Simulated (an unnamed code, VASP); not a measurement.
# Two plane-wave programs on TaWC2

Contents of INCAR:

```
ALGO = Normal
EDIFF = 1E-7
ENCUT = 520
GGA = PE
ISIF = 2
ISMEAR = -1
LASPH = T
LCHARG = T
LELF = T
LREAL = F
LVHAR = T
LWAVE = F
NBANDS = 24
NELM = 60
PREC = Accurate
SIGMA = 0.05
```

Contents of KPOINTS:

```
k-points
0
Gamma
  10 10 10
```

POSCAR

```
TaWC2
1.0
    1.5718551461      0.9075109917      5.1016196719
   -1.5718551461      0.9075109917      5.1016196719
    0.0000000000     -1.8150219835      5.1016196719
W Ta C
1 1 2
Direct
   -0.0028920000     -0.0122870000      0.0150520000
    0.5183300000      0.4893990000      0.4874200000
    0.2571910000      0.2446260000      0.2490950000
    0.7336520000      0.7508970000      0.7564440000
```

The input input.yaml:

```yaml
crystal:
  lattice:
    - [1.5718551461, 0.9075109917, 5.1016196719]
    - [-1.5718551461, 0.9075109917, 5.1016196719]
    - [0.0, -1.8150219835, 5.1016196719]
  atoms:
    - { symbol: W, position: [-0.002892, -0.012287, 0.015052] }
    - { symbol: Ta, position: [0.51833, 0.489399, 0.48742] }
    - { symbol: C, position: [0.257191, 0.244626, 0.249095] }
    - { symbol: C, position: [0.733652, 0.750897, 0.756444] }
hamiltonian:
  xc: pbe
  pseudopotentials: { kind: paw }
kpoints:
  mp_grid: { grid: [10, 10, 10] }
scf:
  occupations: { method: fermi_dirac, width: 0.05 }
output:
  forces: true
  stress: true
  eigenvalues: true
```

Change from the starting cell: atoms moved at random, drawn with an rms of 0.05 Å.

Alike in both runs: task single point; functional PBE; k mesh 10 × 10 × 10; occupations fermi-dirac, width 0.05 eV; no spin polarisation.

|  | VASP | unnamed code |
| --- | --- | --- |
| version | VASP 6.6.1 | unnamed code |
| potentials or method | VASP PAW PBE potentials, release 64 (W_sv, Ta_pv, C) | unnamed-code PAW |
| plane-wave cutoff (eV) | 520 | 420 |
| valence electrons in the cell | 33 | 35 |

```tsv
	VASP	unnamed code	unnamed code less VASP
gap on the k mesh at the Fermi level (eV)	none	none	-
pressure (GPa)	-1.3	-2.0	-0.76
traceless stress, the component that is largest in VASP (GPa)	0.29	0.26	-0.027
rms of the force components (eV/Å)	0.271	0.271	-0.0001
```

Atom by atom the forces differ by 0.003 eV/Å (rms over components). A gap of «none» marks a metal or a gap that the smearing closes. With one functional, cell and mesh, what is left measures potentials, basis and numerics. VASP's potentials hold 33 valence electrons a cell and the unnamed code's 35, so a difference there can come from the potentials and not from the codes.

Neither program's run includes spin-orbit coupling.

Time and hardware:

|  | VASP | unnamed code |
| --- | --- | --- |
| wall time | not given | 33 s |
| run on | 1 core | 2 threads |
| processor | AMD EPYC 9R45 (Zen 5) | Intel Xeon at 2.5 GHz (Skylake/Cascade Lake) |
| launch command | `mpirun -np 1 vasp_std > vasp.out` | `dft run input.yaml --threads 2 --pin off --max-ram 5120MiB --backend cpu --events-out ev --progress --plain --runs-dir out` |

Each run was timed once on a host shared with other jobs, which can slow it. A time includes anything else that the run computed. The unnamed code was a development build.
